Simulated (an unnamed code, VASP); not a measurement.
# Two plane-wave programs on NaCl

```
CELL_PARAMETERS angstrom
0.00000 2.79406 2.79406
2.79406 0.00000 2.79406
2.79406 2.79406 0.00000
ATOMIC_POSITIONS crystal
Na 0.00000 0.00000 0.00000
Cl 0.50000 0.50000 0.50000
```

Alike in both runs: task single point; functional PBE; dispersion D3(BJ); k mesh 6 × 6 × 6; occupations gaussian, width 0.1 eV; no spin polarisation.

|  | VASP | unnamed code |
| --- | --- | --- |
| version | VASP 6.6.1 | unnamed code |
| potentials or method | VASP PAW PBE potentials, release 64 (Na_pv, Cl) | scalar-relativistic, plane waves, PAW |
| plane-wave cutoff (eV) | 500 | 420 |
| valence electrons in the cell | 14 | 16 |

The unnamed code gave:

```
gap on the k mesh at the Fermi level (eV) : 5.22
least direct gap on the mesh (eV)         : 5.22
pressure (GPa)                            : -0.1
```

Task: Estimate VASP's values.

Result: gap on the k mesh at the Fermi level (eV): 5.22; least direct gap on the mesh (eV): 5.22; pressure (GPa): -0.2.

VASP's potentials hold 14 valence electrons a cell and the unnamed code's 16, so a difference there can come from the potentials and not from the codes.

How long it took:

|  | VASP | unnamed code |
| --- | --- | --- |
| wall time | not given | 0.7 s |
| run on | 1 core | 1 thread |
| processor | Intel Xeon 8259CL | Arm Neoverse V1 |
| launch command | `mpirun -np 1 vasp_std > vasp.out` | `dft run input.yaml --threads 1 --pin off --max-ram 2048MiB --backend cpu --events-out ev --progress --plain --runs-dir out` |

Each run was timed once on a host shared with other jobs, which can slow it. A run may also have computed things that aren't shown. The unnamed code was a development build. These times show the scale of the cost.
